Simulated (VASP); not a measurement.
Set up this calculation in VASP 6.6.1, as the native input.

| Item | Value |
| --- | --- |
| Task | single point |
| Functional | r2SCAN |
| Potentials or basis | VASP PAW PBE potentials, release 64 (Cu, Zn, Sn_d, S) |
| Cutoff | 520 eV |
| k mesh | 5 × 5 × 5 |
| Occupations | fermi-dirac, width 0.1 eV |
| Spin | no spin polarisation |
| Dipole correction | no |
| Further INCAR settings | ALGO = Normal; EDIFF = 1e-06; NBANDS = 46 |

The system is ZnCu2SnS4.

```
Cu Zn Sn S
1.0
     0.00000    5.43321    0.00000
     5.43321    0.00000    0.00000
     2.71661    2.71661   -5.42381
Cu Zn Sn S
2 1 1 4
Cartesian
  0.0000 0.0000 0.0000
  2.7166 5.4332 -2.7119
  5.4332 2.7166 -2.7119
  2.7166 2.7166 0.0000
  6.8667 4.0321 -4.0233
  1.3155 1.2831 -1.4005
  3.9997 6.8343 -4.0233
  4.1177 4.1501 -1.4005
```

The input as run:

POSCAR

```
ZnCu2SnS4
1.0
    0.0000000000      5.4332130000      0.0000002504
    5.4332130000      0.0000000000      0.0000002504
    2.7166067500      2.7166067500     -5.4238147496
Cu Zn Sn S
2 1 1 4
Direct
    0.0000000000      0.0000000000      0.0000000000
    0.7500000000      0.2500000000      0.5000000000
    0.2500000000      0.7500000000      0.5000000000
    0.5000000000      0.5000000000      0.0000000000
    0.3712356355      0.8929503632      0.7417860734
    0.1070496368      0.1130217088      0.2582139266
    0.8869782912      0.3652635634      0.7417860734
    0.6347364366      0.6287643645      0.2582139266
```

INCAR.step1

```
SYSTEM = ZnCu2SnS4
ALGO = Normal ; EDIFF = 1E-4
ENCUT = 520 ; GGA = PE
ISMEAR = -1 ; LASPH = .True.
LCHARG = .False. ; LREAL = .False.
LWAVE = .True. ; NBANDS = 46
NELM = 80 ; PREC = Accurate
SIGMA = 0.1
```

INCAR.step2

```
SYSTEM = ZnCu2SnS4
ALGO = Normal ; EDIFF = 1E-6
ENCUT = 520 ; ISIF = 2
ISMEAR = -1 ; ISTART = 1
LASPH = .True. ; LCHARG = .False.
LMIXTAU = .True. ; LREAL = .False.
LWAVE = .False. ; METAGGA = R2SCAN
NBANDS = 46 ; NELM = 80
PREC = Accurate ; SIGMA = 0.1
```

KPOINTS

```
k-points
0
Gamma
  5 5 5
  0 0 0
```

Potentials or basis: VASP PAW PBE potentials, release 64 (Cu, Zn, Sn_d, S).

The run is started by

```bash
$ cat potpaw_PBE.64/Cu/POTCAR potpaw_PBE.64/Zn/POTCAR potpaw_PBE.64/Sn_d/POTCAR potpaw_PBE.64/S/POTCAR > POTCAR
$ cp INCAR.step1 INCAR
$ mpirun -np 1 vasp_std > vasp.out
$ cp INCAR.step2 INCAR
$ mpirun -np 1 vasp_std > vasp.out
```

It gave:

* Pressure: -0.7 GPa
* Largest force: 0.027 eV/Å
* Band gap on the k mesh: 0.47 eV

Caveat: semilocal functionals underestimate gaps, and a narrow one can read as zero; the PAW data sets were made with another functional, which shifts forces and pressure a little; spin-orbit coupling is left out, which moves the levels of the heavy elements.

Wall time 16 min on 1 thread of Intel Xeon 8481C, with other jobs on the host, peak memory 0.4 GiB.
